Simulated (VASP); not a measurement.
# Si (Fd-3m) in VASP: single point with LDA

Aim: the single point of Si with LDA.

Everything below comes from runs of VASP 6.6.1. Logs are shortened: lines on timing, memory, paths and dates and some standing lists are left out, and cuts for length are marked.

**1. The cell of the first run**

The structure is cubic, space group Fd-3m (No. 227). Conventional cell: a = 5.470 Å, b = 5.470 Å, c = 5.470 Å, α = 90.00°, β = 90.00°, γ = 90.00°. Within 3.1 Å of Si (site symmetry -43m) lie 4 Si at 2.37 Å.

**2. Single point, LDA**

INCAR

```
SYSTEM = Si
PREC = Accurate ; ENCUT = 500
EDIFF = 1E-6 ; ISMEAR = 0
SIGMA = 0.02 ; LREAL = .FALSE.
LASPH = .TRUE. ; NELM = 120
ALGO = Normal ; ISIF = 2
LWAVE = .FALSE. ; LCHARG = .TRUE.
GGA = CA ; LELF = .TRUE.
LVHAR = .TRUE. ; NBANDS = 11
GGA_COMPAT = .FALSE.
```

KPOINTS

```
Automatic mesh
0
G
  8 8 8
  0 0 0
```

POSCAR

```
Si
1.0
    0.0000000000      2.7350468813      2.7350468813
    2.7350468813      0.0000000000      2.7350468813
    2.7350468813      2.7350468813      0.0000000000
Si
2
Direct
    0.7500000000      0.7500000000      0.7500000000
    0.5000000000      0.5000000000      0.5000000000
```

Potentials or basis: VASP PAW LDA potentials, release 64 (Si).

Command:

```console
cat potpaw_LDA.64/Si/POTCAR > POTCAR
mpirun -np 1 vasp_std > vasp.out
```

OUTCAR:

```text
SYSTEM = Si
   PREC = Accurate
   ENCUT = 500
   EDIFF = 1E-6
   ISMEAR = 0
   LREAL = .FALSE.
   LASPH = .TRUE.
   NELM = 120
   ISIF = 2
   GGA = CA

 ion  position               nearest neighbor table
   1  0.750  0.750  0.750-   2 2.37   2 2.37   2 2.37   2 2.37
   2  0.500  0.500  0.500-   1 2.37   1 2.37   1 2.37   1 2.37

  LATTYP: Found a face centered cubic cell.
 ALAT       =     5.4700937626

  Lattice vectors:

 A1 = (   0.0000000000,   2.7350468813,   2.7350468813)
 A2 = (   2.7350468813,   0.0000000000,   2.7350468813)
 A3 = (   2.7350468813,   2.7350468813,   0.0000000000)

Analysis of symmetry for initial positions (statically):
=====================================================================
 Subroutine PRICEL returns:
 Original cell was already a primitive cell.

 Routine SETGRP: Setting up the symmetry group for a
 face centered cubic supercell.

 Subroutine GETGRP returns: Found 48 space group operations
 (whereof 24 operations were pure point group operations)
 out of a pool of 48 trial point group operations.

The static configuration has the point symmetry T_d .
 The point group associated with its full space group is O_h .

Analysis of symmetry for dynamics (positions and initial velocities):
=====================================================================
 Subroutine PRICEL returns:
 Original cell was already a primitive cell.

 Routine SETGRP: Setting up the symmetry group for a
 face centered cubic supercell.

 Subroutine GETGRP returns: Found 48 space group operations
 (whereof 24 operations were pure point group operations)
 out of a pool of 48 trial point group operations.

The dynamic configuration has the point symmetry T_d .
 The point group associated with its full space group is O_h .

 Subroutine INISYM returns: Found 48 space group operations
 (whereof 24 operations are pure point group operations),
 and found     1 'primitive' translations

----------------------------------------------------------------------------------------

                                     Primitive cell

  volume of cell :      40.9189

  direct lattice vectors                    reciprocal lattice vectors
     0.000000000  2.735046881  2.735046881    -0.182812223  0.182812223  0.182812223
     2.735046881  0.000000000  2.735046881     0.182812223 -0.182812223  0.182812223
     2.735046881  2.735046881  0.000000000     0.182812223  0.182812223 -0.182812223

  length of vectors
     3.867940393  3.867940393  3.867940393     0.316640058  0.316640058  0.316640058

  position of ions in fractional coordinates (direct lattice)
     0.750000000  0.750000000  0.750000000
     0.500000000  0.500000000  0.500000000

  ion indices of the primitive-cell ions
   primitive index   ion index
                 1           1
                 2           2

----------------------------------------------------------------------------------------

 KPOINTS: Automatic mesh

Automatic generation of k-mesh.
 Grid dimensions read from file:
 generate k-points for:    8    8    8

 Generating k-lattice:

  Cartesian coordinates                     Fractional coordinates (reciprocal lattice)
    -0.022851528  0.022851528  0.022851528     0.125000000  0.000000000  0.000000000
     0.022851528 -0.022851528  0.022851528     0.000000000  0.125000000  0.000000000
     0.022851528  0.022851528 -0.022851528     0.000000000  0.000000000  0.125000000

  Length of vectors
     0.039580007  0.039580007  0.039580007

  Shift w.r.t. Gamma in fractional coordinates (k-lattice)
     0.000000000  0.000000000  0.000000000

 Subroutine IBZKPT returns following result:
 ===========================================

 Found     29 irreducible k-points:

 Following reciprocal coordinates:
            Coordinates               Weight
  0.000000  0.000000  0.000000      1.000000
  0.125000  0.000000  0.000000      8.000000
  0.250000  0.000000  0.000000      8.000000
  0.375000  0.000000  0.000000      8.000000
  0.500000  0.000000  0.000000      4.000000
  0.125000  0.125000  0.000000      6.000000
[... 16 lines left out ...]
  0.500000  0.250000  0.125000     48.000000
 -0.375000  0.250000  0.125000     24.000000
 [... further k-points ...]
   k-points           NKPTS =     29   k-points in BZ     NKDIM =     29   number of bands    NBANDS=     11
   number of dos      NEDOS =    301   number of ions     NIONS =      2
   total plane-waves  NPLWV =  21952
   dimension x,y,z NGX =    28 NGY =   28 NGZ =   28
   dimension x,y,z NGXF=    56 NGYF=   56 NGZF=   56
   ions per type =               2
   NGX,Y,Z   is equivalent  to a cutoff of  12.03, 12.03, 12.03 a.u.
   NGXF,Y,Z  is equivalent  to a cutoff of  24.07, 24.07, 24.07 a.u.
 SYSTEM =  Si
   PREC   = accura    normal or accurate (medium, high low for compatibility)
   ISTART =      0    job   : 0-new  1-cont  2-samecut
   ICHARG =      2    charge: 1-file 2-atom 10-const
   ISPIN  =      1    spin polarized calculation?
   LNONCOLLINEAR =      F non collinear calculations
   LSORBIT =      F    spin-orbit coupling
   LASPH  =      T    aspherical Exc in radial PAW
   ENCUT  =  500.0 eV  36.75 Ry    6.06 a.u.   7.05  7.05  7.05*2*pi/ulx,y,z
   NELM   =    120;   NELMIN=  2; NELMDL= -5     # of ELM steps
   EDIFF  = 0.1E-05   stopping-criterion for ELM
   LREAL  =      F    real-space projection
   EDIFFG = 0.1E-04   stopping-criterion for IOM
   NSW    =      0    number of steps for IOM
   IBRION =     -1    ionic relax: 0-MD 1-quasi-New 2-CG
   NFREE  =      0    steps in history (QN), initial steepest desc. (CG)
   ISIF   =      2    stress and relaxation
   ISYM   =      2    0-nonsym 1-usesym 2-fastsym
   POTIM  = 0.5000    time-step for ionic-motion
   TEBEG  =    0.0;   TEEND  =   0.0 temperature during run
   PSTRESS=    0.0 pullay stress
   NELECT =       8.0000    total number of electrons
   NUPDOWN=      -1.0000    fix difference up-down
   EMIN   =  10.00;   EMAX   =-10.00  energy-range for DOS
   EFERMI =   0.00;   METHOD = LEGACY
   ISMEAR =     0;   SIGMA  =   0.02  broadening in eV -4-tet -1-fermi 0-gaus
   EFERMI_NEDOS =   21; number of points for ismear=-14 and -15
   IALGO  =     38    algorithm
   IMIX   =      4    mixing-type and parameters
     AMIX     =   0.40;   BMIX     =  1.00
     AMIX_MAG =   1.60;   BMIX_MAG =  1.00
  volume/ion in A,a.u.               =      20.46       138.07
  Fermi-wavevector in a.u.,A,eV,Ry     =   0.950160  1.795542 12.283393  0.902804
  Thomas-Fermi vector in A             =   2.078511
   LORBIT       =      0    0 simple, 1 ext, 2 COOP (PROOUT), +10 PAW based schemes
   GGA     = CA    functional components
   LHFCALC =     F    Hartree Fock is set to
   AEXX    =    0.0000 exact exchange contribution
   IVDW    =     0    specifies the selected vdW correction
   LEPSILON=     F    determine dielectric tensor
   LRPA    =     F    only Hartree local field effects (RPA)
 non-spin polarized calculation
 Gauss-broadening in eV      SIGMA  =   0.02
  energy-cutoff  :      500.00
  volume of cell :       40.92
 maximum number of plane-waves:      1056
   NGX = 15   NGY = 15   NGZ = 15

 number of electron       8.0000000 magnetization

 Free energy of the ion-electron system (eV)
  ---------------------------------------------------
  ext. energy  EPLUGINS =         0.00000000
  ---------------------------------------------------
  free energy    TOTEN  =       -11.89977476 eV

  energy without entropy =      -11.89977476  energy(sigma->0) =      -11.89977476

 E-fermi :   5.6463     XC(G=0):  -9.5239

 val. band max:        5.5524675710   @ k =   0.0000   0.0000   0.0000
 cond. band min:       6.0990704744   @ k =   0.3750   0.3750   0.0000
 fundamental gap:      0.5466029034
 Fermi energy:         5.6463061888

 k-point     1 :       0.0000    0.0000    0.0000
  band No.  band energies     occupation
      1      -6.2587      2.00000
      2       5.5525      2.00000
      3       5.5525      2.00000
      4       5.5525      2.00000
      5       8.0661      0.00000
      6       8.0661      0.00000
      7       8.0661      0.00000
      8       8.5153      0.00000
      9      13.1372      0.00000
     10      13.2672      0.00000
     11      13.2672      0.00000

 k-point     2 :       0.1250    0.0000    0.0000
  band No.  band energies     occupation
      1      -6.0583      2.00000
      2       3.9454      2.00000
      3       5.2691      2.00000
      4       5.2691      2.00000
      5       7.9061      0.00000
      6       8.4813      0.00000
      7       8.4813      0.00000
      8       9.9484      0.00000
      9      12.7703      0.00000
     10      12.7703      0.00000
     11      13.9327      0.00000

 k-point     3 :       0.2500    0.0000    0.0000
  band No.  band energies     occupation
      1      -5.4738      2.00000
      2       1.6476      2.00000
      3       4.8071      2.00000
      4       4.8071      2.00000
      5       7.4030      0.00000
      6       8.9958      0.00000
      7       8.9958      0.00000
      8      12.1412      0.00000
      9      12.7038      0.00000
     10      12.7038      0.00000
     11      14.2493      0.00000
[... 267 lines left out ...]
 k-point    23 :       0.5000    0.2500    0.1250
  band No.  band energies     occupation
      1      -4.0833      2.00000
      2      -0.2458      2.00000
      3       2.2723      2.00000
      4       3.6566      2.00000
      5       8.3325      0.00000
      6       9.0011      0.00000
      7      10.4375      0.00000
      8      11.3609      0.00000
      9      14.3977      0.00000
     10      15.0440      0.00000
     11      17.3010      0.00000

 k-point    24 :      -0.3750    0.2500    0.1250
  band No.  band energies     occupation
      1      -3.4460      2.00000
      2      -1.1686      2.00000
      3       2.1408      2.00000
      4       3.4327      2.00000
      5       8.4894      0.00000
      6       8.6145      0.00000
      7      11.3282      0.00000
      8      12.5246      0.00000
      9      12.7545      0.00000
     10      15.9536      0.00000
     11      16.9793      0.00000

 [... further k-points ...]

------------------------ aborting loop because EDIFF is reached ----------------------------------------

  FORCE on cell =-STRESS in cart. coord.  units (eV):
  Direction    XX          YY          ZZ          XY          YZ          ZX
  --------------------------------------------------------------------------------------
  -------------------------------------------------------------------------------------
  Total       -0.8462809     -0.8462809     -0.8462809     -0.0000000     -0.0000000      0.0000000
  in kB      -33.1360538    -33.1360538    -33.1360538     -0.0000000     -0.0000000      0.0000000
  external PRESSURE =     -33.1360538 kB  Pullay stress =       0.0000000 kB

 VOLUME and BASIS-vectors are now :
 -----------------------------------------------------------------------------
  energy-cutoff  :      500.00
  volume of cell :       40.92
      direct lattice vectors                 reciprocal lattice vectors
     0.000000000  2.735046881  2.735046881    -0.182812223  0.182812223  0.182812223
     2.735046881  0.000000000  2.735046881     0.182812223 -0.182812223  0.182812223
     2.735046881  2.735046881  0.000000000     0.182812223  0.182812223 -0.182812223

 POSITION                                       TOTAL-FORCE (eV/Angst)
 -----------------------------------------------------------------------------------
      4.10257      4.10257      4.10257        -0.000000     -0.000000      0.000000
      2.73505      2.73505      2.73505         0.000000      0.000000     -0.000000
 -----------------------------------------------------------------------------------
    total drift:                                0.000000      0.000000     -0.000000

  FREE ENERGIE OF THE ION-ELECTRON SYSTEM (eV)
  ---------------------------------------------------
  free  energy   TOTEN  =       -11.8997747633 eV

  energy  without entropy=      -11.8997747633  energy(sigma->0) =      -11.89977476
```

Run time: 8 s. Hardware: 1 thread of Intel Xeon 8481C, shared host; peak memory 0.13 GiB.

What came out:

```yaml
Free_energy: -11.8998 eV
Pressure: -3.3 GPa
Band_gap_on_the_k_mesh: 0.55 eV (least direct gap 2.51 eV)
```

Caveat: the cell stands under tension.
